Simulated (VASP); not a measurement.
# W (Im-3m) in VASP: single point with PBE+D3(BJ)

Aim: the single point of W with PBE+D3(BJ).

Everything below comes from runs of VASP 6.6.1. Logs are shortened: lines on timing, memory, paths and dates and some standing lists are left out, and cuts for length are marked.

## Step 1: The cell of the first run

The structure is cubic, space group Im-3m (No. 229). Conventional cell: a = 3.160 Å, b = 3.160 Å, c = 3.160 Å, α = 90.00°, β = 90.00°, γ = 90.00°. Within 3.6 Å of W (site symmetry m-3m) lie 14 W at 2.74 to 3.16 Å.

## Step 2: Single point, PBE+D3(BJ)

Input file INCAR:

```
SYSTEM = W
PREC = Accurate
ENCUT = 500
EDIFF = 1E-6
ISMEAR = 0
SIGMA = 0.1
LREAL = .False.
LASPH = .True.
NELM = 120
ALGO = Normal
ISIF = 2
LWAVE = .False.
LCHARG = .False.
GGA = PE
IVDW = 12
NBANDS = 13
GGA_COMPAT = .False.
```

Input file KPOINTS:

```
regular mesh
0
Gamma
  18 18 18
  0 0 0
```

Input file POSCAR:

```
W
1.0
   -1.5797573813      1.5797573813      1.5797573813
    1.5797573813     -1.5797573813      1.5797573813
    1.5797573813      1.5797573813     -1.5797573813
W
1
Direct
    0.0000000000      0.0000000000      0.0000000000
```

Potentials or basis: VASP PAW PBE potentials, release 64 (W_sv).

Started as:

```console
$ cat potpaw_PBE.64/W_sv/POTCAR > POTCAR
$ mpirun -np 1 vasp_std > vasp.out
```

OUTCAR:

```text
SYSTEM = W
   PREC = Accurate
   ENCUT = 500
   EDIFF = 1E-6
   ISMEAR = 0
   LREAL = .False.
   LASPH = .True.
   NELM = 120
   ISIF = 2
   GGA = PE
   IVDW = 12
 IVDW          = 12

 ion  position               nearest neighbor table
   1  0.000  0.000  0.000-

  LATTYP: Found a body centered cubic cell.
 ALAT       =     3.1595147626

  Lattice vectors:

 A1 = (  -1.5797573813,   1.5797573813,   1.5797573813)
 A2 = (   1.5797573813,  -1.5797573813,   1.5797573813)
 A3 = (   1.5797573813,   1.5797573813,  -1.5797573813)

Analysis of symmetry for initial positions (statically):
=====================================================================
 Subroutine PRICEL returns:
 Original cell was already a primitive cell.

 Routine SETGRP: Setting up the symmetry group for a
 body centered cubic supercell.

 Subroutine GETGRP returns: Found 48 space group operations
 (whereof 48 operations were pure point group operations)
 out of a pool of 48 trial point group operations.

The static configuration has the point symmetry O_h .

Analysis of symmetry for dynamics (positions and initial velocities):
=====================================================================
 Subroutine PRICEL returns:
 Original cell was already a primitive cell.

 Routine SETGRP: Setting up the symmetry group for a
 body centered cubic supercell.

 Subroutine GETGRP returns: Found 48 space group operations
 (whereof 48 operations were pure point group operations)
 out of a pool of 48 trial point group operations.

The dynamic configuration has the point symmetry O_h .

 Subroutine INISYM returns: Found 48 space group operations
 (whereof 48 operations are pure point group operations),
 and found     1 'primitive' translations

----------------------------------------------------------------------------------------

                                     Primitive cell

  volume of cell :      15.7700

  direct lattice vectors                    reciprocal lattice vectors
    -1.579757381  1.579757381  1.579757381     0.000000000  0.316504297  0.316504297
     1.579757381 -1.579757381  1.579757381     0.316504297  0.000000000  0.316504297
     1.579757381  1.579757381 -1.579757381     0.316504297  0.316504297  0.000000000

  length of vectors
     2.736220048  2.736220048  2.736220048     0.447604670  0.447604670  0.447604670

[... 83 lines left out ...]
   NFREE  =      0    steps in history (QN), initial steepest desc. (CG)
   ISIF   =      2    stress and relaxation
   ISYM   =      2    0-nonsym 1-usesym 2-fastsym
   POTIM  = 0.5000    time-step for ionic-motion
   TEBEG  =    0.0;   TEEND  =   0.0 temperature during run
   PSTRESS=    0.0 pullay stress
   NELECT =      14.0000    total number of electrons
   NUPDOWN=      -1.0000    fix difference up-down
   EMIN   =  10.00;   EMAX   =-10.00  energy-range for DOS
   EFERMI =   0.00;   METHOD = LEGACY
   ISMEAR =     0;   SIGMA  =   0.10  broadening in eV -4-tet -1-fermi 0-gaus
   EFERMI_NEDOS =   21; number of points for ismear=-14 and -15
   IALGO  =     38    algorithm
   IMIX   =      4    mixing-type and parameters
     AMIX     =   0.40;   BMIX     =  1.00
     AMIX_MAG =   1.60;   BMIX_MAG =  1.00
  volume/ion in A,a.u.               =      15.77       106.42
  Fermi-wavevector in a.u.,A,eV,Ry     =   1.573405  2.973304 33.682616  2.475602
  Thomas-Fermi vector in A             =   2.674694
   LORBIT       =      0    0 simple, 1 ext, 2 COOP (PROOUT), +10 PAW based schemes
   GGA     = PE    functional components
   LHFCALC =     F    Hartree Fock is set to
   AEXX    =    0.0000 exact exchange contribution
   IVDW    =    12    specifies the selected vdW correction
   LEPSILON=     F    determine dielectric tensor
   LRPA    =     F    only Hartree local field effects (RPA)
 non-spin polarized calculation
 Gauss-broadening in eV      SIGMA  =   0.10
  energy-cutoff  :      500.00
  volume of cell :       15.77
 maximum number of plane-waves:       418
   NGX =  9   NGY =  9   NGZ =  9

 number of electron      14.0000004 magnetization

 Free energy of the ion-electron system (eV)
  ---------------------------------------------------
  ext. energy  EPLUGINS =         0.00000000
  ---------------------------------------------------
  free energy    TOTEN  =       -12.94153617 eV

  energy without entropy =      -12.93809156  energy(sigma->0) =      -12.93981386

 E-fermi :  11.5153     XC(G=0): -13.6697

 val. band max:       11.5123983059   @ k =  -0.2778   0.3333   0.2222
 cond. band min:      11.5264142787   @ k =   0.5000   0.5000   0.2222
 fundamental gap:      0.0140159728
 Fermi energy:        11.5153393204

 k-point     1 :       0.0000    0.0000    0.0000
  band No.  band energies     occupation
      1     -62.6542      2.00000
      2     -26.2087      2.00000
      3     -26.2087      2.00000
      4     -26.2087      2.00000
      5       1.8526      2.00000
      6      10.2830      2.00000
      7      10.2830      2.00000
      8      10.2830      2.00000
      9      13.7943      0.00000
     10      13.7943      0.00000
     11      26.0471      0.00000
     12      26.0471      0.00000
     13      26.0471      0.00000
[... 354 lines left out ...]
  band No.  band energies     occupation
      1     -62.5168      2.00000
      2     -27.4380      2.00000
      3     -26.6699      2.00000
      4     -26.2742      2.00000
      5       5.6522      2.00000
      6       8.0813      2.00000
      7      10.9363      2.00000
      8      13.5656      0.00000
      9      14.9080      0.00000
     10      17.9964      0.00000
     11      22.5195      0.00000
     12      24.1151      0.00000
     13      28.4197      0.00000

 [... further k-points ...]

------------------------ aborting loop because EDIFF is reached ----------------------------------------

 Edisp (eV)   -0.69902

 E8    (eV) :    -0.3584

  FORCE on cell =-STRESS in cart. coord.  units (eV):
  Direction    XX          YY          ZZ          XY          YZ          ZX
  --------------------------------------------------------------------------------------
  -------------------------------------------------------------------------------------
  Total       0.05211     0.05211     0.05211    -0.00000     0.00000    -0.00000
  in kB       5.29418     5.29418     5.29418    -0.00000     0.00000    -0.00000
  external pressure =        5.29 kB  Pullay stress =        0.00 kB

 VOLUME and BASIS-vectors are now :
 -----------------------------------------------------------------------------
  energy-cutoff  :      500.00
  volume of cell :       15.77
      direct lattice vectors                 reciprocal lattice vectors
    -1.579757381  1.579757381  1.579757381     0.000000000  0.316504297  0.316504297
     1.579757381 -1.579757381  1.579757381     0.316504297  0.000000000  0.316504297
     1.579757381  1.579757381 -1.579757381     0.316504297  0.316504297  0.000000000

 POSITION                                       TOTAL-FORCE (eV/Angst)
 -----------------------------------------------------------------------------------
      0.00000      0.00000      0.00000         0.000000     -0.000000      0.000000
 -----------------------------------------------------------------------------------
    total drift:                                0.000000     -0.000000      0.000000

  FREE ENERGIE OF THE ION-ELECTRON SYSTEM (eV)
  ---------------------------------------------------
  free  energy   TOTEN  =       -13.6405517120 eV

  energy  without entropy=      -13.6371070971  energy(sigma->0) =      -13.63882940
```

OSZICAR:

```text
N       E                     dE             d eps       ncg     rms          rms(c)
DAV:   1     0.838475188411E+02    0.83848E+02   -0.72664E+03  5094   0.119E+03
DAV:   2    -0.119233140668E+02   -0.95771E+02   -0.92037E+02  5710   0.313E+02
DAV:   3    -0.135472722019E+02   -0.16240E+01   -0.16173E+01  5550   0.393E+01
DAV:   4    -0.135537085102E+02   -0.64363E-02   -0.64362E-02  5650   0.274E+00
DAV:   5    -0.135537595583E+02   -0.51048E-04   -0.51050E-04  5570   0.231E-01    0.211E+01
DAV:   6    -0.130706954621E+02    0.48306E+00   -0.39948E-01  5265   0.851E+00    0.853E+00
DAV:   7    -0.129455138989E+02    0.12518E+00   -0.20946E-01  5660   0.586E+00    0.610E-01
DAV:   8    -0.129415406986E+02    0.39732E-02   -0.42797E-03  5180   0.852E-01    0.644E-02
DAV:   9    -0.129415422944E+02   -0.15958E-05   -0.73900E-05  5790   0.107E-01    0.496E-02
DAV:  10    -0.129415357437E+02    0.65507E-05   -0.15738E-05  5430   0.557E-02    0.329E-03
DAV:  11    -0.129415361723E+02   -0.42864E-06   -0.25958E-07  3580   0.621E-03
   1 F= -.13640552E+02 E0= -.13638829E+02  d E =-.344461E-02
```

Wall time 25 s (1 thread of Intel Xeon (Emerald Rapids), shared host); peak memory 0.16 GiB.

Results:

| Quantity | Value |
| --- | --- |
| Free energy | -13.6406 eV |
| Pressure | 0.5 GPa |
| Band gap on the k mesh | zero (bands 7 and 8 overlap by 6.44 eV) |
| Dispersion energy per atom | -0.699 eV |

Caveat: spin-orbit coupling is left out, which moves the levels of the heavy elements.
